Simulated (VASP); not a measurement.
Ru: relaxation of shape and atoms at fixed volume with PBE

The system is Ru.

```
Ru
1.0
    -2.10242    2.10242    1.22607
     2.10242   -2.10242    1.22607
     2.10242    2.10242   -1.22607
Ru
2
Direct
  0.62500 0.87500 0.75000
  0.37500 0.12500 0.25000
```

| Quantity | Value |
| --- | --- |
| Program | VASP 6.6.1 |
| Task | relaxation of shape and atoms at fixed volume |
| Functional | PBE |
| Potentials or basis | VASP PAW PBE potentials, release 64 (Ru_pv) |
| Cutoff | 500 eV |
| k mesh | 17 × 17 × 17 |
| Occupations | fermi-dirac, width 0.1 eV |
| Spin | no spin polarisation |
| Dipole correction | no |
| Further INCAR settings | ALGO = Normal; EDIFF = 1e-07; IBRION = 2; EDIFFG = -0.005; NSW = 50; ISIF = 4 |

```json
{
  "Energy gained by relaxing": "76.9 meV/atom",
  "Ionic steps": "6",
  "Pressure after relaxing": "189.8 GPa",
  "Band gap on the k mesh": "zero (bands 14 and 15 overlap by 2.22 eV)"
}
```

Step by step:
```tsv
step	energy change (eV)	largest force (eV/Å)	pressure (GPa)	volume (Å³)
1	0.0000	0.0000	196.13	21.68
2	0.0963	0.0000	193.11	21.68
3	-0.1538	0.0000	189.89	21.68
4	-0.1538	0.0000	189.84	21.68
5	-0.1538	0.0000	189.85	21.68
6	-0.1538	0.0000	189.84	21.68
```

Final structure:
```
CELL_PARAMETERS angstrom
-2.15407 2.15407 1.16797
2.15407 -2.15407 1.16797
2.15407 2.15407 -1.16797
ATOMIC_POSITIONS crystal
Ru 0.62500 0.87500 0.75000
Ru 0.37500 0.12500 0.25000
```

Levels at points of the mesh, in eV from the Fermi level:
```
           k point  band 11  band 12  band 13  band 14  band 15  band 16  band 17  band 18
(0.00, 0.00, 0.00)    -5.90    -0.56    -0.56    -0.47    -0.47     3.09     5.11     8.47
```

It took 13 min on 1 thread of Oxide Virtual Turin-like Processor, with other jobs on the host, peak memory 0.21 GiB.
